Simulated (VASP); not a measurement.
Write the native input for VASP 6.6.1 that does the following.

```yaml
Task: single point
Functional: PBE
Potentials_or_basis: VASP PAW PBE potentials, release 64 (Ra_sv, Te)
Cutoff: 500 eV
k_mesh: 6 × 6 × 6
Occupations: gaussian, width 0.05 eV
Spin: no spin polarisation
Dipole_correction: no
Further_INCAR_settings: ALGO = Normal; EDIFF = 1e-06; NBANDS = 15
```

The structure of RaTe lies in POSCAR:

```
RaTe
1.0
    0.0000000000      3.6343007912      3.6343007912
    3.6343007912      0.0000000000      3.6343007912
    3.6343007912      3.6343007912      0.0000000000
Ra Te
1 1
Direct
    0.5000000000      0.5000000000      0.5000000000
    0.0000000000      0.0000000000      0.0000000000
```

These files were run (other wordings do the same):

INCAR

```
PREC = Accurate
ENCUT = 500
EDIFF = 1E-6
ISMEAR = 0
SIGMA = 0.05
LREAL = False
LASPH = True
NELM = 120
ALGO = Normal
ISIF = 2
LWAVE = False
LCHARG = False
GGA = PE
NBANDS = 15
GGA_COMPAT = False
```

KPOINTS

```
Automatic mesh
0
Gamma
  6 6 6
```

Potentials or basis: VASP PAW PBE potentials, release 64 (Ra_sv, Te).

Command:

```console
$ cat potpaw_PBE.64/Ra_sv/POTCAR potpaw_PBE.64/Te/POTCAR > POTCAR
$ mpirun -np 1 vasp_std > vasp.out
```

It gave:

The pressure is 0.0 GPa and the band gap on the k mesh is 1.90 eV (least direct gap 2.12 eV).

Caveat: spin-orbit coupling is left out, which moves the levels of the heavy elements.

Run time: 39 s on 1 thread of Intel(R) Xeon(R) Platinum 8259CL CPU @ 2.50GHz (Skylake/Cascade Lake), on a shared host, peak memory 0.25 GiB.
